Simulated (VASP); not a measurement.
A run of VASP 6.6.1 is set up as follows.

File POSCAR:

```
TiHg2
1.0
    0.0000000000      3.1633531805      3.1633531805
    3.1633531805      0.0000000000      3.1633531805
    3.1633531805      3.1633531805      0.0000000000
Ti Hg
1 2
Direct
    0.0000000000      0.0000000000      0.0000000000
    0.2500000000      0.2500000000      0.2500000000
    0.7500000000      0.7500000000      0.7500000000
```

Contents of INCAR.step1:

```
  PREC = Accurate
  ENCUT = 600
  ISMEAR = 0
  SIGMA = 0.1
  LREAL = F
  LASPH = T
  NELM = 120
  GGA = PE
  ALGO = Normal
  EDIFF = 1E-5
  LWAVE = T
  LCHARG = F
  GGA_COMPAT = F
  IBRION = 2
  ISIF = 3
  EDIFFG = -0.005
  NELMIN = 4
  NSW = 100
```

The input INCAR.step2:

```
  PREC = Accurate
  ENCUT = 600
  EDIFF = 1E-7
  ISMEAR = 0
  SIGMA = 0.1
  LREAL = F
  LASPH = T
  NELM = 120
  ALGO = Normal
  ISIF = 3
  LWAVE = F
  LCHARG = F
  METAGGA = R2SCAN
  LMIXTAU = T
  IBRION = 2
  NSW = 90
  EDIFFG = -0.04
  ISTART = 1
  GGA_COMPAT = F
  NELMIN = 4
```

KPOINTS

```
regular mesh
0
Gamma
  6 6 6
```

Potentials or basis: VASP PAW PBE potentials, release 64 (Ti_sv, Hg_sv_GW).

Run with:

```console
$ cat potpaw_PBE.64/Ti_sv/POTCAR potpaw_PBE.64/Hg_sv_GW/POTCAR > POTCAR
$ cp INCAR.step1 INCAR
$ mpirun -np 1 vasp_std > vasp.out
$ cp INCAR.step2 INCAR
$ mpirun -np 1 vasp_std > vasp.out
```

Problem. What does it give for the relaxed cell?

Solution. a = 4.562 Å, b = 4.562 Å, c = 4.562 Å, α = 60.00°, β = 60.00°, γ = 60.00°.

Problem. Predict the space group after relaxing (to 0.1 Å).

Solution. Fm-3m (No. 225).

Problem. What does it give for the relaxed volume?

Solution. 22.38 Å³/atom.

Final structure:
```yaml
crystal:
  lattice:
    - [0.00000, 3.22598, 3.22598]
    - [3.22598, 0.00000, 3.22598]
    - [3.22598, 3.22598, 0.00000]
  atoms:
    - { symbol: Ti, position: [0.00000, 0.00000, 0.00000] }
    - { symbol: Hg, position: [0.25000, 0.25000, 0.25000] }
    - { symbol: Hg, position: [0.75000, 0.75000, 0.75000] }
```

Caveat: the PAW data sets were made with another functional, which shifts forces and pressure a little.

Time and hardware: the r2SCAN cell relaxation behind this (3 atoms in its input) took 13 min on one MPI rank of Intel Xeon Platinum 8375C (Ice Lake). The host was shared with other jobs.
